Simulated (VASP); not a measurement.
AgAs:

```
Ag As
1.0
     0.00000    2.83237    2.83237
     2.83237    0.00000    2.83237
     2.83237    2.83237    0.00000
Ag As
1 1
Direct
  0.50000 0.50000 0.50000
  0.00000 0.00000 0.00000
```

- Program: VASP 6.6.1
- Task: relaxation of cell and atoms
- Functional: r2SCAN
- Potentials or basis: VASP PAW PBE potentials, release 64 (Ag, As)
- Cutoff: 550 eV
- k mesh: 6 × 6 × 6
- Occupations: methfessel-paxton, width 0.0612 eV
- Spin: no spin polarisation

At the start: pressure -9.0 GPa; volume 22.72 Å³/atom.

Task: How do energy, volume and symmetry change on relaxing?

Result: Over 3 steps the energy falls by 100.2 meV/atom and the volume is 19.65 Å³/atom (-13.5 %); space group Fm-3m (No. 225, to 0.1 Å) before and after.

The path:
| step | energy change (eV) | largest force (eV/Å) | pressure (GPa) | volume (Å³) |
| --- | --- | --- | --- | --- |
| 1 | 0.0000 | 0.0000 | -9.01 | 45.44 |
| 2 | -0.1760 | 0.0000 | 4.65 | 37.55 |
| 3 | -0.2004 | 0.0000 | 0.01 | 39.31 |

Final structure:
```cif
data_structure
_symmetry_space_group_name_H-M 'P 1'
_symmetry_Int_Tables_number 1
_cell_length_a 3.8165
_cell_length_b 3.8165
_cell_length_c 3.8165
_cell_angle_alpha 60.000
_cell_angle_beta 60.000
_cell_angle_gamma 60.000
_cell_volume 39.31
loop_
_atom_site_label
_atom_site_type_symbol
_atom_site_fract_x
_atom_site_fract_y
_atom_site_fract_z
_atom_site_occupancy
Ag1 Ag 0.50000 0.50000 0.50000 1
As1 As 0.00000 0.00000 0.00000 1
```

Caveat: the PAW data sets were made with another functional, which shifts forces and pressure a little.

Time and hardware: the r2SCAN cell relaxation behind this (2 atoms in its input) took 3 min on one MPI rank of Intel Xeon (Emerald Rapids). Command: `mpirun -np 1 vasp_std > vasp.out`. The host was shared with other jobs, which can slow a run.
